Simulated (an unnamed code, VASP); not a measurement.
**Two plane-wave programs on BiTe3**

Contents of INCAR:

```
SYSTEM = BiTe3
PREC = Accurate
ENCUT = 520
EDIFF = 1E-6
ISMEAR = 0
SIGMA = 0.05
LREAL = .False.
LASPH = .True.
NELM = 100
ALGO = Normal
ISIF = 2
LWAVE = .False.
LCHARG = .False.
GGA = PE
NBANDS = 24
```

Contents of KPOINTS:

```
regular mesh
0
Gamma
  6 6 6
  0 0 0
```

The input POSCAR:

```
BiTe3
1.0
    6.0103654336     -0.0334114472     -0.0214105939
   -0.0334114472      6.1154439300     -0.0269145247
   -0.0214105939     -0.0269145247      6.0639741146
Bi Te
1 3
Direct
   -0.0033910273      0.0043321991     -0.0018216964
    0.4950127482     -0.0147012100     -0.0151938857
    0.0125452977      0.0036988383      0.5080005471
   -0.0041670186      0.5066701726      0.0090150350
```

Input for the unnamed code:

```yaml
crystal:
  lattice:
    - [6.0103654336, -0.0334114472, -0.0214105939]
    - [-0.0334114472, 6.11544393, -0.0269145247]
    - [-0.0214105939, -0.0269145247, 6.0639741146]
  atoms:
    - { symbol: Bi, position: [-0.0033910273, 0.0043321991, -0.0018216964] }
    - { symbol: Te, position: [0.4950127482, -0.01470121, -0.0151938857] }
    - { symbol: Te, position: [0.0125452977, 0.0036988383, 0.5080005471] }
    - { symbol: Te, position: [-0.0041670186, 0.5066701726, 0.009015035] }
basis:
  ecutwfc: 420
  ecutrho_ratio: 4
kpoints:
  mp_grid: { grid: [6, 6, 6] }
hamiltonian:
  xc: pbe
scf:
  occupations: { method: gaussian, width: 0.05 }
output:
  forces: true
  stress: true
  eigenvalues: true
```

Change from the starting cell: all atoms moved at random (sigma 0.1 Å), cell strained at random (1 %).

Alike in both runs: task single point; functional PBE; k mesh 6 × 6 × 6; occupations gaussian, width 0.05 eV; no spin polarisation.

|  | VASP | unnamed code |
| --- | --- | --- |
| version | VASP 6.6.1 | unnamed code |
| potentials or method | VASP PAW PBE potentials, release 64 (Bi_d, Te), cutoff 520 eV | scalar-relativistic, plane waves, PAW |
| valence electrons in the cell | 33 | 63 |

VASP gave:

| Quantity | Value |
| --- | --- |
| gap on the k mesh at the Fermi level (eV) | none |
| pressure (GPa) | -0.3 |
| traceless stress, the component that is largest in VASP (GPa) | -0.40 |
| rms of the force components (eV/Å) | 0.078 |

Q: What did the unnamed code give for the same quantities?

A: gap on the k mesh at the Fermi level (eV): none; pressure (GPa): -0.2; traceless stress, the component that is largest in VASP (GPa): -0.41; rms of the force components (eV/Å): 0.079.

Atom by atom the forces differ by 0.001 eV/Å (rms over components). A gap of «none» marks a metal or a gap that the smearing closes. The functional is the same, so the differences come from potentials, cutoffs and numerics. VASP's potentials hold 33 valence electrons a cell and the unnamed code's 63, so a difference there can come from the potentials and not from the codes.

Spin-orbit coupling is off throughout.

How long it took:

- unnamed code: 36 s of wall time on 2 threads of an Arm Neoverse V2, started by `dft run input.yaml --threads 2 --pin off --max-ram 2662MiB --backend cpu --events-out ev --progress --plain --runs-dir out`.

Each time is that of a single run on a shared host, so it is rough. A run may also have computed things that aren't shown. The unnamed code was a development build.
